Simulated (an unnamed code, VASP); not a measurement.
**Ca in VASP and in the unnamed code**

INCAR

```
SYSTEM = Ca
ALGO = Normal ; EDIFF = 1E-6
ENCUT = 520 ; ISIF = 2
ISMEAR = -1 ; LASPH = .TRUE.
LCHARG = .TRUE. ; LELF = .TRUE.
LREAL = .FALSE. ; LVHAR = .TRUE.
LWAVE = .FALSE. ; NBANDS = 17
NELM = 60 ; PREC = Accurate
SIGMA = 0.05
```

The input KPOINTS:

```
k-points
0
G
  12 12 6
  0 0 0
```

POSCAR

```
Ca
1.0
    3.4631138672      0.0000000000      0.0000000000
   -1.7315569336      2.9991445852      0.0000000000
    0.0000000000      0.0000000000      5.7464457788
Ca
2
Direct
    0.3333333333      0.6666666667      0.2500000000
    0.6666666667      0.3333333333      0.7500000000
```

Input for the unnamed code:

```yaml
crystal:
  lattice:
    - [3.4631138672, 0.0, 0.0]
    - [-1.7315569336, 2.9991445852, 0.0]
    - [0.0, 0.0, 5.7464457788]
  atoms:
    - { symbol: Ca, position: [0.3333333333, 0.6666666667, 0.25] }
    - { symbol: Ca, position: [0.6666666667, 0.3333333333, 0.75] }
kpoints:
  mp_grid: { grid: [12, 12, 6] }
scf:
  occupations: { method: fermi_dirac, width: 0.05 }
hamiltonian:
  xc: lda
  pseudopotentials: { kind: all_electron, lapw: { basis_error: 0.001 } }
output:
  forces: true
  stress: true
  eigenvalues: true
  populations: true
```

Change from the starting cell: volume scaled by 0.78, LAPW.

Alike in both runs: task single point; functional LDA; k mesh 12 × 12 × 6; occupations fermi-dirac, width 0.05 eV; no spin polarisation.

```csv
,VASP,unnamed code
version,VASP 6.6.1,unnamed code
potentials or method,"VASP PAW LDA potentials, release 64 (Ca_sv), cutoff 520 eV","all-electron LAPW, scalar-relativistic"
```

|  | VASP | unnamed code | unnamed code less VASP |
| --- | --- | --- | --- |
| pressure (GPa) | 6.9 | 6.9 | -0.02 |

LDA's correlation is that of Perdew and Zunger in VASP and of Perdew and Wang (1992) in the unnamed code. The unnamed code ran all-electron here, and VASP with PAW potentials.

How long it took:

- unnamed code: 6.9 s of wall time on 1 thread of an Arm Neoverse V1, started by `dft run input.yaml --threads 1 --pin off --max-ram 2048MiB --backend cpu --events-out ev --progress --plain --runs-dir out`.

Each run was timed once on a host shared with other jobs, which can slow it. A time includes anything else that the run computed. The unnamed code was a development build.
